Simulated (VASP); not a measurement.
# MnSb (P6_3/mmc) in VASP: notebook

MnSb is run at these levels: PBE; tasks: single point.

Program: VASP 6.6.1. These are calculated values, not measurements. Logs are shortened: lines on timing, memory, paths and dates and some standing lists are left out, and cuts for length are marked.

## Step 1: The cell of the first run

It takes space group P6_3/mmc (No. 194, hexagonal). Conventional cell: a = 4.130 Å, b = 4.130 Å, c = 5.800 Å, α = 90.00°, β = 90.00°, γ = 120.00°. Mn (site symmetry -3m) has 6 Sb at 2.79 Å and 2 Mn at 2.90 Å within 3.7 Å. Sb (site symmetry -6m2) has 6 Mn at 2.79 Å and 6 Sb at 3.75 Å within 3.8 Å.

## Step 2: Single point, PBE, collinear spin, ferromagnetic start

INCAR

```
SYSTEM = MnSb
ALGO = Normal
EDIFF = 1E-6
ENCUT = 520
GGA = PE
ISIF = 2
ISMEAR = 0
ISPIN = 2
LASPH = .TRUE.
LCHARG = .FALSE.
LMAXMIX = 4
LORBIT = 11
LREAL = .FALSE.
LWAVE = .FALSE.
MAGMOM = 3.77 3.77 0 0
NBANDS = 30
NELM = 150
PREC = Accurate
SIGMA = 0.05
```

KPOINTS

```
k-points
0
G
  8 8 6
  0 0 0
```

POSCAR

```
MnSb
1.0
    4.1299975144      0.0000000000      0.0000000000
   -2.0649987572      3.5766827650      0.0000000000
    0.0000000000      0.0000000000      5.7999994997
Mn Sb
2 2
Direct
    0.0000000000      0.0000000000      0.0000000000
    0.0000000000      0.0000000000      0.5000000000
    0.3333333333      0.6666666667      0.2500000000
    0.6666666667      0.3333333333      0.7500000000
```

Potentials or basis: VASP PAW PBE potentials, release 64 (Mn_pv, Sb).

On the command line:

```console
> cat potpaw_PBE.64/Mn_pv/POTCAR potpaw_PBE.64/Sb/POTCAR > POTCAR
> mpirun -np 1 vasp_std > vasp.out
```

OUTCAR:

```text
SYSTEM = MnSb
   EDIFF = 1E-6
   ENCUT = 520
   GGA = PE
   ISIF = 2
   ISMEAR = 0
   ISPIN = 2
   LASPH = .TRUE.
   LORBIT = 11
   LREAL = .FALSE.
   NELM = 150
   PREC = Accurate

 ion  position               nearest neighbor table
   1  0.000  0.000  0.000-   3 2.79   4 2.79   3 2.79   4 2.79   4 2.79   3 2.79   2 2.90   2 2.90

   2  0.000  0.000  0.500-   3 2.79   4 2.79   3 2.79   4 2.79   4 2.79   3 2.79   1 2.90   1 2.90

   3  0.333  0.667  0.250-   1 2.79   2 2.79   1 2.79   2 2.79   1 2.79   2 2.79   4 3.75   4 3.75
                             4 3.75   4 3.75   4 3.75   4 3.75
   4  0.667  0.333  0.750-   1 2.79   2 2.79   1 2.79   2 2.79   1 2.79   2 2.79   3 3.75   3 3.75
                             3 3.75   3 3.75   3 3.75   3 3.75

  LATTYP: Found a hexagonal cell.
 ALAT       =     4.1299975144
 C/A-ratio  =     1.4043590776

  Lattice vectors:

 A1 = (   4.1299975144,   0.0000000000,   0.0000000000)
 A2 = (  -2.0649987572,   3.5766827650,   0.0000000000)
 A3 = (   0.0000000000,   0.0000000000,   5.7999994997)

Analysis of symmetry for initial positions (statically):
=====================================================================
 Subroutine PRICEL returns:
 Original cell was already a primitive cell.

 Routine SETGRP: Setting up the symmetry group for a
 hexagonal supercell.

 Subroutine GETGRP returns: Found 24 space group operations
 (whereof 12 operations were pure point group operations)
 out of a pool of 24 trial point group operations.

The static configuration has the point symmetry D_3d.
 The point group associated with its full space group is D_6h.

Analysis of symmetry for dynamics (positions and initial velocities):
=====================================================================
 Subroutine PRICEL returns:
 Original cell was already a primitive cell.

 Routine SETGRP: Setting up the symmetry group for a
 hexagonal supercell.

 Subroutine GETGRP returns: Found 24 space group operations
 (whereof 12 operations were pure point group operations)
 out of a pool of 24 trial point group operations.

The dynamic configuration has the point symmetry D_3d.
 The point group associated with its full space group is D_6h.

Analysis of structural, dynamic, and magnetic symmetry:
=====================================================================
 Subroutine PRICEL returns:
 Original cell was already a primitive cell.

 Routine SETGRP: Setting up the symmetry group for a
 hexagonal supercell.

 Subroutine GETGRP returns: Found 24 space group operations
 (whereof 12 operations were pure point group operations)
 out of a pool of 24 trial point group operations.

The overall configuration has the point symmetry D_3d.
[... 134 lines left out ...]
   LRPA    =     F    only Hartree local field effects (RPA)
 spin polarized calculation
 Gauss-broadening in eV      SIGMA  =   0.05
  energy-cutoff  :      520.00
  volume of cell :       85.68
 maximum number of plane-waves:      2350
 NGX is ok and might be reduce to    32

 number of electron      36.0000014 magnetization       6.6191550

 Free energy of the ion-electron system (eV)
  ---------------------------------------------------
  ext. energy  EPLUGINS =         0.00000000
  ---------------------------------------------------
  free energy    TOTEN  =       -26.31588518 eV

  energy without entropy =      -26.31184306  energy(sigma->0) =      -26.31386412

 E-fermi :   7.7538     XC(G=0): -10.6393

 val. band max:        7.7443498087   @ k =   0.3750   0.0000   0.3333
 cond. band min:       7.7643945649   @ k =   0.1250  -0.0000   0.3333
 fundamental gap:      0.0200447561
 Fermi energy:         7.7537632651

 spin component 1

 k-point     1 :       0.0000    0.0000    0.0000
  band No.  band energies     occupation
      1     -42.2023      1.00000
      2     -42.2023      1.00000
      3     -42.1951      1.00000
      4     -42.1951      1.00000
      5     -41.9623      1.00000
      6     -41.8857      1.00000
[... 781 lines left out ...]
     29      15.4233      0.00000
     30      16.7808      0.00000

 [... further k-points ...]

 spin component 2

 k-point     1 :       0.0000    0.0000    0.0000
  band No.  band energies     occupation
      1     -38.5964      1.00000
      2     -38.5964      1.00000
      3     -38.5876      1.00000
      4     -38.5876      1.00000
      5     -38.5302      1.00000
      6     -38.4391      1.00000
[... 781 lines left out ...]
     29      15.8368      0.00000
     30      17.2410      0.00000

 [... further k-points ...]

------------------------ aborting loop because EDIFF is reached ----------------------------------------

  FORCE on cell =-STRESS in cart. coord.  units (eV):
  Direction    XX          YY          ZZ          XY          YZ          ZX
  --------------------------------------------------------------------------------------
  -------------------------------------------------------------------------------------
  Total       -1.3550546     -1.3550546     -2.1869968      0.0000000      0.0000000      0.0000000
  in kB      -25.3401509    -25.3401509    -40.8978576      0.0000000      0.0000000      0.0000000
  external PRESSURE =     -30.5260531 kB  Pullay stress =       0.0000000 kB

 VOLUME and BASIS-vectors are now :
 -----------------------------------------------------------------------------
  energy-cutoff  :      520.00
  volume of cell :       85.68
      direct lattice vectors                 reciprocal lattice vectors
     4.129997514  0.000000000  0.000000000     0.242130896  0.139794338  0.000000000
    -2.064998757  3.576682765  0.000000000     0.000000000  0.279588676  0.000000000
     0.000000000  0.000000000  5.799999500     0.000000000  0.000000000  0.172413808

 POSITION                                       TOTAL-FORCE (eV/Angst)
 -----------------------------------------------------------------------------------
      0.00000      0.00000      0.00000        -0.000000      0.000000      0.000000
      0.00000      0.00000      2.90000        -0.000000      0.000000      0.000000
     -0.00000      2.38446      1.45000        -0.000000      0.000000      0.000000
      2.06500      1.19223      4.35000         0.000000     -0.000000      0.000000
 -----------------------------------------------------------------------------------
    total drift:                                0.000000     -0.000000      0.000000

  FREE ENERGIE OF THE ION-ELECTRON SYSTEM (eV)
  ---------------------------------------------------
  free  energy   TOTEN  =       -26.3158851813 eV

  energy  without entropy=      -26.3118430580  energy(sigma->0) =      -26.31386412

 total charge

# of ion       s       p       d       tot
------------------------------------------
    1        0.273   6.208   5.040  11.521
    2        0.273   6.208   5.040  11.521
    3        1.141   1.265   0.042   2.448
    4        1.141   1.265   0.042   2.448
--------------------------------------------------
tot          2.827  14.947  10.163  27.937

 magnetization (x)

# of ion       s       p       d       tot
------------------------------------------
    1        0.036   0.025   3.310   3.372
    2        0.036   0.025   3.310   3.372
    3        0.011  -0.149   0.005  -0.133
    4        0.011  -0.149   0.005  -0.133
--------------------------------------------------
tot          0.094  -0.248   6.632   6.478
```

OSZICAR:

```text
N       E                     dE             d eps       ncg     rms          rms(c)
DAV:   1     0.317469270712E+03    0.31747E+03   -0.18599E+04  5272   0.119E+03
DAV:   2    -0.108052879770E+02   -0.32827E+03   -0.31358E+03  5004   0.342E+02
DAV:   3    -0.278229040416E+02   -0.17018E+02   -0.16533E+02  5642   0.869E+01
DAV:   4    -0.281560838372E+02   -0.33318E+00   -0.33240E+00  5300   0.118E+01
DAV:   5    -0.281631075251E+02   -0.70237E-02   -0.70234E-02  5514   0.194E+00    0.146E+01
DAV:   6    -0.294626549103E+02   -0.12995E+01   -0.22476E+01  5172   0.474E+01    0.204E+01
DAV:   7    -0.262378617823E+02    0.32248E+01   -0.97216E+00  5238   0.335E+01    0.544E+00
DAV:   8    -0.263166550335E+02   -0.78793E-01   -0.48626E-01  5148   0.397E+00    0.263E+00
DAV:   9    -0.263112061485E+02    0.54489E-02   -0.13064E-01  5150   0.281E+00    0.123E+00
DAV:  10    -0.263143729130E+02   -0.31668E-02   -0.13739E-02  5278   0.804E-01    0.687E-01
DAV:  11    -0.263157503159E+02   -0.13774E-02   -0.32707E-03  5304   0.457E-01    0.255E-01
DAV:  12    -0.263158684188E+02   -0.11810E-03   -0.62121E-04  5442   0.183E-01    0.883E-02
DAV:  13    -0.263158701140E+02   -0.16952E-05   -0.98590E-05  5338   0.692E-02    0.543E-02
DAV:  14    -0.263158849489E+02   -0.14835E-04   -0.47053E-05  5170   0.537E-02    0.161E-02
DAV:  15    -0.263158851813E+02   -0.23242E-06   -0.22740E-06  4558   0.100E-02
   1 F= -.26315885E+02 E0= -.26313864E+02  d E =-.404212E-02  mag=     6.6188
```

Wall time 4.9 min (1 thread of Intel Xeon 8259CL, shared host); peak memory 0.34 GiB.

What came out:

```
Free energy                                           : -26.3159 eV
Pressure                                              : -3.1 GPa
Net moment                                            : 6.62 μB per cell
Site moments                                          : Mn +3.37; Sb -0.13 μB
Valence electrons inside the program's atomic spheres : Mn 11.52; Sb 2.45
```

Stress tensor (GPa, compression positive):
```
-2.53  0.00  0.00
 0.00 -2.53  0.00
 0.00  0.00 -4.09
```

Caveat: the cell stands under tension; spin-orbit coupling is left out, which moves the levels of the heavy elements; the run started ferromagnetic, and an antiferromagnetic order may lie lower in energy.

## Step 3: Single point, PBE, collinear spin, ferromagnetic start

INCAR

```
PREC = Accurate
ENCUT = 520
EDIFF = 1E-6
ISMEAR = 0
SIGMA = 0.05
LREAL = F
LASPH = T
NELM = 150
ALGO = Normal
ISIF = 2
LWAVE = F
LCHARG = T
ISPIN = 2
MAGMOM = 3.5 3.5 0 0
LORBIT = 11
LMAXMIX = 4
GGA = PE
LELF = T
LVHAR = T
NBANDS = 30
```

KPOINTS

```
regular mesh
0
Gamma
  10 10 6
```

POSCAR is that of step 2.

Potentials or basis: VASP PAW PBE potentials, release 64 (Mn_pv, Sb).

On the command line:

```console
> cat potpaw_PBE.64/Mn_pv/POTCAR potpaw_PBE.64/Sb/POTCAR > POTCAR
> mpirun -np 1 vasp_std > vasp.out
```

Run time: 8.2 min. Hardware: 1 thread of Intel Xeon 8259CL, shared host; peak memory 0.39 GiB.

Results (log left out):

| Quantity | Value |
| --- | --- |
| Free energy | -26.3290 eV |
| Pressure | -2.9 GPa |
| Net moment | 6.69 μB per cell |
| Site moments | Mn +3.39; Sb -0.13 μB |
| Valence electrons inside the program's atomic spheres | Mn 11.52; Sb 2.45 |

Stress tensor (GPa, compression positive):
```
-2.26  0.00  0.00
 0.00 -2.26  0.00
 0.00  0.00 -4.07
```

Levels at points of the mesh, in eV from the Fermi level:
Spin up:
```csv
k point,band 18,band 19,band 20,band 21,band 22,band 23,band 24,band 25
"(0.00, 0.00, 0.00)",-1.91,-0.57,0.52,0.52,2.30,2.30,2.59,3.06
"(0.50, 0.00, 0.00)",-2.20,-2.06,-1.92,-1.89,-0.86,0.67,3.08,3.52
"(0.00, 0.00, 0.50)",-2.57,-0.63,-0.63,1.75,1.75,1.75,1.75,4.60
"(0.50, 0.00, 0.50)",-2.36,-2.20,-2.20,0.12,0.12,1.16,1.16,3.92
```
Spin down:
| k point | band 11 | band 12 | band 13 | band 14 | band 15 | band 16 | band 17 | band 18 | band 19 | band 20 |
| --- | --- | --- | --- | --- | --- | --- | --- | --- | --- | --- |
| (0.00, 0.00, 0.00) | -2.44 | -0.91 | 0.00 | 0.00 | 0.27 | 0.27 | 0.58 | 0.58 | 1.40 | 1.40 |
| (0.50, 0.00, 0.00) | -2.81 | -2.40 | -2.13 | -2.04 | -1.05 | 0.52 | 0.71 | 0.72 | 0.87 | 1.31 |
| (0.00, 0.00, 0.50) | -1.63 | -1.63 | -1.63 | -1.63 | 0.52 | 0.52 | 0.52 | 0.52 | 0.81 | 0.81 |
| (0.50, 0.00, 0.50) | -2.04 | -2.04 | -1.61 | -1.61 | 0.28 | 0.28 | 0.84 | 0.84 | 0.86 | 0.86 |

Caveat: spin-orbit coupling is left out, which moves the levels of the heavy elements; the run started ferromagnetic, and an antiferromagnetic order may lie lower in energy.
